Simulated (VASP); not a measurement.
# Ga16AsN15 (a cell with a defect) in VASP: notebook, part 3 of 4

VASP 6.6.1.

### Step 5. Single point, PBE

INCAR

```
PREC = Accurate
ENCUT = 520
EDIFF = 1E-6
ISMEAR = 0
SIGMA = 0.01
LREAL = Auto
LASPH = True
NELM = 120
ALGO = Normal
ISIF = 2
LWAVE = False
LCHARG = False
GGA = PE
NBANDS = 166
GGA_COMPAT = False
```

KPOINTS

```
Automatic mesh
0
Gamma
  1 1 1
  0.25 0.25 0.25
```

POSCAR

```
Ga16AsN15
1.0
    6.4372426918      0.0000000000      0.0000000000
   -3.2186213459      5.5748157015      0.0000000000
    0.0000000000      0.0000000000     10.4870679887
Ga N As
16 15 1
Direct
    0.3312358915      0.1627344336      0.2493757366
    0.1496105355      0.3014493521      0.5109606784
    0.3392450572      0.1671653997      0.7535305570
    0.1632715376      0.3283878879      0.9935766786
    0.3345071057      0.6639959617      0.2134409233
    0.1485306070      0.8502330555      0.5111713169
    0.3339435918      0.6646542579      0.7475295642
    0.1628318942      0.8358891279      0.9938603599
    0.8352958789      0.1635404596      0.2490757693
    0.6657678766      0.3332023975      0.4985311868
    0.8318001358      0.1670953393      0.7538055658
    0.6656255582      0.3334570551      1.0039196789
    0.8356170397      0.6676191582      0.2492528621
    0.6983475823      0.8498844289      0.5113438412
    0.8318516577      0.6596715856      0.7535632652
    0.6700406053      0.8356845390      0.9933914426
    0.3323781646      0.1670837183      0.4386648872
    0.1625029883      0.3218428723      0.1787408890
    0.3378721014      0.1692276155      0.9383363591
    0.1638575632      0.3248810031      0.6966799874
    0.1629901489      0.8358433923      0.1794448904
    0.3322158429      0.6665576905      0.9372324816
    0.1643788898      0.8349196899      0.6963808866
    0.8330682111      0.1664172616      0.4384573653
    0.6673552449      0.3320497004      0.1916634527
    0.8302147164      0.1690318468      0.9385023897
    0.6674143478      0.3316036485      0.6874045174
    0.8321136139      0.6668447565      0.4386558429
    0.6774192510      0.8369276847      0.1787056952
    0.8297987924      0.6613737563      0.9383732487
    0.6738627838      0.8348884266      0.6968440445
    0.3324237911      0.6678362697      0.4291285932
```

Potentials or basis: VASP PAW PBE potentials, release 64 (Ga_d, N, As).

Run with:

```sh
$ cat potpaw_PBE.64/Ga_d/POTCAR potpaw_PBE.64/N/POTCAR potpaw_PBE.64/As/POTCAR > POTCAR
$ mpirun -np 1 vasp_std > vasp.out
```

OUTCAR:

```text
PREC = Accurate
   ENCUT = 520
   EDIFF = 1E-6
   ISMEAR = 0
   LREAL = Auto
   LASPH = True
   NELM = 120
   ISIF = 2
   GGA = PE

 ion  position               nearest neighbor table
   1  0.331  0.163  0.249-  21 1.96  25 1.97  18 1.97  17 1.99
   2  0.150  0.301  0.511-  24 1.93  17 1.93  20 1.95  32 2.22   6 2.90  14 2.91
   3  0.339  0.167  0.754-  19 1.94  23 1.95  20 1.95  27 1.96
   4  0.163  0.328  0.994-  18 1.94  26 1.95  19 1.95  22 1.98
   5  0.335  0.664  0.213-  18 1.94  29 1.95  21 1.95  32 2.26
   6  0.149  0.850  0.511-  28 1.93  17 1.93  23 1.95  32 2.22  14 2.90   2 2.90
   7  0.334  0.665  0.748-  20 1.97  31 1.97  23 1.97  22 1.99
   8  0.163  0.836  0.994-  21 1.95  30 1.95  19 1.95  22 1.98
   9  0.835  0.164  0.249-  29 1.96  18 1.97  25 1.97  24 1.99
  10  0.666  0.333  0.499-  17 1.96  28 1.96  24 1.97  27 1.98
  11  0.832  0.167  0.754-  26 1.94  20 1.95  31 1.95  27 1.96
  12  0.666  0.333  0.004-  19 1.95  30 1.95  26 1.96  25 1.97
  13  0.836  0.668  0.249-  25 1.97  21 1.97  29 1.97  28 1.99
  14  0.698  0.850  0.511-  24 1.93  28 1.93  31 1.95  32 2.21   6 2.90   2 2.91
  15  0.832  0.660  0.754-  30 1.94  23 1.95  31 1.95  27 1.96
  16  0.670  0.836  0.993-  29 1.94  26 1.95  30 1.95  22 1.97
  17  0.332  0.167  0.439-   2 1.93   6 1.93  10 1.96   1 1.99
  18  0.163  0.322  0.179-   5 1.94   4 1.94   9 1.97   1 1.97
  19  0.338  0.169  0.938-   3 1.94   8 1.95   4 1.95  12 1.95
  20  0.164  0.325  0.697-  11 1.95   3 1.95   2 1.95   7 1.97
[... 10 lines left out ...]
  31  0.674  0.835  0.697-  11 1.95  14 1.95  15 1.95   7 1.97
  32  0.332  0.668  0.429-  14 2.21   2 2.22   6 2.22   5 2.26

  LATTYP: Found a hexagonal cell.
 ALAT       =     6.4372426918
 C/A-ratio  =     1.6291242215

  Lattice vectors:

 A1 = (   6.4372426918,   0.0000000000,   0.0000000000)
 A2 = (  -3.2186213459,   5.5748157015,   0.0000000000)
 A3 = (   0.0000000000,   0.0000000000,  10.4870679887)

Analysis of symmetry for initial positions (statically):
=====================================================================
 Subroutine PRICEL returns:
 Original cell was already a primitive cell.

 Routine SETGRP: Setting up the symmetry group for a
 hexagonal supercell.

 Subroutine GETGRP returns: Found  1 space group operations
 (whereof  1 operations were pure point group operations)
 out of a pool of 24 trial point group operations.

The static configuration has the point symmetry C_1 .

Analysis of symmetry for dynamics (positions and initial velocities):
=====================================================================
 Subroutine PRICEL returns:
 Original cell was already a primitive cell.

 Routine SETGRP: Setting up the symmetry group for a
 hexagonal supercell.

 Subroutine GETGRP returns: Found  1 space group operations
 (whereof  1 operations were pure point group operations)
 out of a pool of 24 trial point group operations.

The dynamic configuration has the point symmetry C_1 .

 Subroutine INISYM returns: Found  1 space group operations
 (whereof  1 operations are pure point group operations),
 and found     1 'primitive' translations

----------------------------------------------------------------------------------------

                                     Primitive cell

  volume of cell :     376.3436

  direct lattice vectors                    reciprocal lattice vectors
[... 107 lines left out ...]
 -0.250000 -0.250000  0.250000      2.000000
  0.250000  0.500000  0.250000      2.000000
  0.500000 -0.250000  0.250000      2.000000
   k-points           NKPTS =      6   k-points in BZ     NKDIM =      6   number of bands    NBANDS=    166
   number of dos      NEDOS =    301   number of ions     NIONS =     32
   total plane-waves  NPLWV = 184320
   dimension x,y,z NGX =    48 NGY =   48 NGZ =   80
   dimension x,y,z NGXF=    96 NGYF=   96 NGZF=  160
   ions per type =              16  15   1
   NGX,Y,Z   is equivalent  to a cutoff of  12.40, 12.40, 12.68 a.u.
   NGXF,Y,Z  is equivalent  to a cutoff of  24.79, 24.79, 25.36 a.u.
 SYSTEM =  unknown system
   PREC   = accura    normal or accurate (medium, high low for compatibility)
   ISTART =      0    job   : 0-new  1-cont  2-samecut
   ICHARG =      2    charge: 1-file 2-atom 10-const
   ISPIN  =      1    spin polarized calculation?
   LNONCOLLINEAR =      F non collinear calculations
   LSORBIT =      F    spin-orbit coupling
   LASPH  =      T    aspherical Exc in radial PAW
   ENCUT  =  520.0 eV  38.22 Ry    6.18 a.u.  11.97 11.97 19.50*2*pi/ulx,y,z
   NELM   =    120;   NELMIN=  2; NELMDL= -5     # of ELM steps
   EDIFF  = 0.1E-05   stopping-criterion for ELM
   LREAL  =      T    real-space projection
   EDIFFG = 0.1E-04   stopping-criterion for IOM
   NSW    =      0    number of steps for IOM
   IBRION =     -1    ionic relax: 0-MD 1-quasi-New 2-CG
   NFREE  =      0    steps in history (QN), initial steepest desc. (CG)
   ISIF   =      2    stress and relaxation
   ISYM   =      2    0-nonsym 1-usesym 2-fastsym
   POTIM  = 0.5000    time-step for ionic-motion
   TEBEG  =    0.0;   TEEND  =   0.0 temperature during run
   PSTRESS=    0.0 pullay stress
   NELECT =     288.0000    total number of electrons
   NUPDOWN=      -1.0000    fix difference up-down
   EMIN   =  10.00;   EMAX   =-10.00  energy-range for DOS
   EFERMI =   0.00;   METHOD = LEGACY
   ISMEAR =     0;   SIGMA  =   0.01  broadening in eV -4-tet -1-fermi 0-gaus
   EFERMI_NEDOS =   21; number of points for ismear=-14 and -15
   IALGO  =     38    algorithm
   IMIX   =      4    mixing-type and parameters
     AMIX     =   0.40;   BMIX     =  1.00
     AMIX_MAG =   1.60;   BMIX_MAG =  1.00
  volume/ion in A,a.u.               =      11.76        79.37
  Fermi-wavevector in a.u.,A,eV,Ry     =   1.497422  2.829717 30.507965  2.242272
  Thomas-Fermi vector in A             =   2.609312
   LORBIT       =      0    0 simple, 1 ext, 2 COOP (PROOUT), +10 PAW based schemes
   GGA     = PE    functional components
   LHFCALC =     F    Hartree Fock is set to
   AEXX    =    0.0000 exact exchange contribution
   IVDW    =     0    specifies the selected vdW correction
   LEPSILON=     F    determine dielectric tensor
   LRPA    =     F    only Hartree local field effects (RPA)
 non-spin polarized calculation
 Gauss-broadening in eV      SIGMA  =   0.01
  energy-cutoff  :      520.00
  volume of cell :      376.34
 maximum number of plane-waves:     10144
   NGX = 23   NGY = 23   NGZ = 39

 number of electron     287.9999993 magnetization

 Free energy of the ion-electron system (eV)
  ---------------------------------------------------
  ext. energy  EPLUGINS =         0.00000000
  ---------------------------------------------------
  free energy    TOTEN  =      -191.35652445 eV

  energy without entropy =     -191.35652445  energy(sigma->0) =     -191.35652445

 E-fermi :   5.5569     XC(G=0): -11.6352

 val. band max:        5.4925050049   @ k =  -0.2500  -0.2500   0.2500
 cond. band min:       9.0315307002   @ k =   0.5000   0.2500   0.2500
 fundamental gap:      3.5390256952
 Fermi energy:         5.5568949909

 k-point     1 :       0.2500    0.2500    0.2500
  band No.  band energies     occupation
      1     -10.2883      2.00000
      2     -10.0422      2.00000
      3     -10.0098      2.00000
      4      -9.9593      2.00000
      5      -9.8513      2.00000
      6      -9.8333      2.00000
[... 943 lines left out ...]
    155      11.1641      0.00000
    156      11.4055      0.00000
 [bands above 156 left out]

------------------------ aborting loop because EDIFF is reached ----------------------------------------

  FORCE on cell =-STRESS in cart. coord.  units (eV):
  Direction    XX          YY          ZZ          XY          YZ          ZX
  --------------------------------------------------------------------------------------
  -------------------------------------------------------------------------------------
  Total       15.6931640     15.7398907     23.7997346      0.0678567      0.1141458     -0.0034179
  in kB       66.8092530     67.0081786    101.3207080      0.2888808      0.4859439     -0.0145508
  external PRESSURE =      78.3793799 kB  Pullay stress =       0.0000000 kB

 VOLUME and BASIS-vectors are now :
 -----------------------------------------------------------------------------
  energy-cutoff  :      520.00
  volume of cell :      376.34
      direct lattice vectors                 reciprocal lattice vectors
     6.437242692  0.000000000  0.000000000     0.155346015  0.089689064  0.000000000
    -3.218621346  5.574815702  0.000000000     0.000000000  0.179378127  0.000000000
     0.000000000  0.000000000 10.487067989     0.000000000  0.000000000  0.095355537

 POSITION                                       TOTAL-FORCE (eV/Angst)
 -----------------------------------------------------------------------------------
      1.60847      0.90721      2.61522        -0.052885      0.057816     -0.019388
     -0.00717      1.68052      5.35848         0.046937      0.004348      0.020068
      1.64576      0.93192      7.90233        -0.043003      0.033026      0.010475
     -0.00594      1.83070     10.41971         0.047690     -0.022705     -0.022305
      0.01615      3.70166      2.23837        -0.007946      0.040750     -0.001942
     -1.78045      4.73989      5.36069         0.064125     -0.015663     -0.003458
[... 24 lines left out ...]
      1.65063      4.65435      7.30785        -0.000432     -0.013848     -0.016931
     -0.00962      3.72306      4.50030         0.003565     -0.016490      0.002941
 -----------------------------------------------------------------------------------
    total drift:                               -0.005707      0.008514      0.020335

  FREE ENERGIE OF THE ION-ELECTRON SYSTEM (eV)
  ---------------------------------------------------
  free  energy   TOTEN  =      -191.3565244479 eV

  energy  without entropy=     -191.3565244479  energy(sigma->0) =     -191.35652445
```

It took 25 min on 1 thread of Intel Xeon 8259CL, shared host; peak memory 0.58 GiB.

What came out:

* Free energy: -191.3565 eV
* Pressure: 7.8 GPa
* Largest force: 0.087 eV/Å
* Band gap on the k mesh: 3.54 eV

Forces in eV/Å, atoms in the order of the input:
```
Ga  -0.053  0.058 -0.019
Ga   0.047  0.004  0.020
Ga  -0.043  0.033  0.010
Ga   0.048 -0.023 -0.022
Ga  -0.008  0.041 -0.002
Ga   0.064 -0.016 -0.003
Ga  -0.030  0.022 -0.011
Ga   0.063 -0.021  0.016
Ga  -0.015  0.029 -0.003
Ga   0.044 -0.015 -0.010
Ga  -0.067  0.042 -0.005
Ga   0.060 -0.031  0.024
Ga  -0.044  0.044 -0.002
Ga   0.019 -0.033 -0.004
Ga  -0.041  0.031  0.013
Ga   0.073 -0.017  0.000
N   -0.014 -0.032  0.008
N    0.011 -0.017  0.044
N   -0.015 -0.034  0.001
N    0.016  0.018 -0.024
N   -0.035  0.013 -0.078
N   -0.002 -0.010  0.014
N   -0.037 -0.003  0.025
N   -0.005 -0.008  0.013
N   -0.012 -0.025 -0.019
N   -0.024  0.001 -0.009
N    0.005 -0.004  0.015
N    0.008  0.008  0.005
N   -0.024 -0.040  0.023
N    0.008  0.013 -0.005
N    0.000 -0.014 -0.017
As   0.004 -0.016  0.003
```

Stress tensor (GPa, compression positive):
```
 6.68  0.03  0.00
 0.03  6.70  0.05
 0.00  0.05 10.13
```

Levels at points of the mesh, in eV from the valence-band top:
```
           k point  band 140  band 141  band 142  band 143  band 144  band 145  band 146  band 147  band 148  band 149
(0.25, 0.25, 0.25)     -1.14     -1.11     -0.80     -0.20      0.00      3.55      4.18      4.56      4.63      4.80
```

Caveat: the k points lie up to 0.56 Å⁻¹ apart.

### Step 6. Single point, PBE, collinear spin

INCAR

```
SYSTEM = Ga16AsN15
ALGO = Normal ; EDIFF = 1E-6
ENCUT = 520 ; GGA = PE
GGA_COMPAT = .FALSE. ; ISIF = 2
ISMEAR = -1 ; ISPIN = 2
LASPH = .TRUE. ; LCHARG = .TRUE.
LELF = .TRUE. ; LORBIT = 11
LREAL = Auto ; LVHAR = .TRUE.
LWAVE = .FALSE. ; MAGMOM = 0.01 0.01 0 0 0 0.01 0.02 0 0.01 0.01 0 0.01 0.01 0.02 0 0 0.05 0.01 0.01 0.03 0.01 0.03 0.03 0.05 0.03 0.01 0.01 0.05 0.01 0.01 0.04 0
NBANDS = 170 ; NELECT = 289.0
NELM = 200 ; NUPDOWN = 1.0
PREC = Accurate ; SIGMA = 0.01
```

KPOINTS

```
k-points
0
G
  1 1 1
  0 0 0
```

POSCAR

```
Ga16AsN15
1.0
    6.4372426918      0.0000000000      0.0000000000
   -3.2186213459      5.5748157015      0.0000000000
    0.0000000000      0.0000000000     10.4870679887
Ga N As
16 15 1
Direct
    0.3334234140      0.1633963890      0.2470986828
    0.1399435172      0.2805613845      0.5138686321
    0.3359053826      0.1667621512      0.7535076261
    0.1638281629      0.3311269308      0.9952879381
    0.3355374878      0.6644468557      0.2265116738
    0.1400581043      0.8585935540      0.5120182664
    0.3331085456      0.6661910252      0.7505233439
    0.1637280767      0.8348051884      0.9952069096
    0.8349635512      0.1652312228      0.2481075186
    0.6653930501      0.3330110186      0.4959853279
    0.8315390198      0.1673335706      0.7543812356
    0.6648353098      0.3338571081      1.0022723708
    0.8356982151      0.6656060426      0.2469975204
    0.7207209589      0.8601366433      0.5140629829
    0.8320091502      0.6628214271      0.7536827458
    0.6679131226      0.8353655869      0.9951305921
    0.3410492462      0.1698154106      0.4314482872
    0.1642148171      0.3247302485      0.1799638887
    0.3361068707      0.1686569214      0.9393556550
    0.1645843994      0.3307379851      0.7031521637
    0.1647319438      0.8342770767      0.1798409453
    0.3322438751      0.6667857316      0.9403631391
    0.1648586709      0.8338894467      0.7007041153
    0.8293594510      0.1710358897      0.4334546972
    0.6672211036      0.3319060110      0.1867873982
    0.8301265352      0.1693458212      0.9400934659
    0.6660545491      0.3327783067      0.6876680274
    0.8293285465      0.6572253844      0.4311441886
    0.6756303876      0.8361958131      0.1798450092
    0.8299759686      0.6626520408      0.9395546456
    0.6684180623      0.8341317559      0.7033500336
    0.3349303287      0.6664927100      0.4440977520
```

Potentials or basis: VASP PAW PBE potentials, release 64 (Ga_d, N, As).

Run with:

```sh
$ cat potpaw_PBE.64/Ga_d/POTCAR potpaw_PBE.64/N/POTCAR potpaw_PBE.64/As/POTCAR > POTCAR
$ mpirun -np 1 vasp_gam > vasp.out
```

Wall time 16 min (1 thread of Intel Xeon 8259CL, shared host); peak memory 0.59 GiB.

It converged, with:

| Property | Result |
| --- | --- |
| Free energy | -165.8496 eV |
| Largest force | 1.070 eV/Å |
| Net moment | 1.00 μB per cell |
| Site moments | Ga +0.01, +0.04, +0.00 (each value once); N +0.04, +0.01, +0.03 (each value once); As -0.00 μB |
| Valence electrons inside the program's atomic spheres | Ga 11.82, 11.93, 11.88, 11.87, 11.94, 11.86, 11.81, 11.83, 11.92 (each value once); N 3.80, 3.78, 3.79, 3.76 (each value once); As 3.18 |

Forces in eV/Å, atoms in the order of the input:
```
Ga  -0.100  0.070  0.081
Ga   0.083  1.041  0.025
Ga  -0.027  0.084  0.527
Ga   0.069 -0.062  0.257
Ga  -0.031  0.034 -0.201
Ga   0.917 -0.504  0.072
Ga  -0.067  0.014  0.288
Ga   0.064 -0.019  0.277
Ga   0.005 -0.015  0.070
Ga   0.071 -0.011  0.326
Ga  -0.112  0.077  0.500
Ga   0.075 -0.044  0.084
Ga  -0.115  0.068  0.073
Ga  -0.894 -0.588  0.009
Ga  -0.064 -0.027  0.525
Ga   0.091 -0.015  0.281
N   -0.397 -0.184 -0.033
N   -0.008  0.014 -0.160
N    0.017  0.004 -0.306
N    0.084 -0.555 -0.485
N    0.028 -0.009 -0.171
N   -0.030  0.021 -0.263
N   -0.400  0.228 -0.364
N    0.302 -0.174 -0.200
N    0.015 -0.022  0.226
N   -0.064  0.024 -0.339
N    0.009 -0.016 -0.664
N   -0.038  0.393 -0.025
N   -0.033 -0.029 -0.160
N    0.007 -0.025 -0.320
N    0.514  0.231 -0.482
As   0.030 -0.003  0.553
```

Caveat: the k points lie up to 1.13 Å⁻¹ apart, too coarse for converged energies, forces and pressures; the cell carries a net charge on a neutralising background, which shifts energy and pressure; the cell is charged against a uniform background, so pressure and absolute levels hang on convention; the total moment is fixed, so each spin has its own Fermi level and the state may be an excited one.

(Part 3 of 4 ends here.)
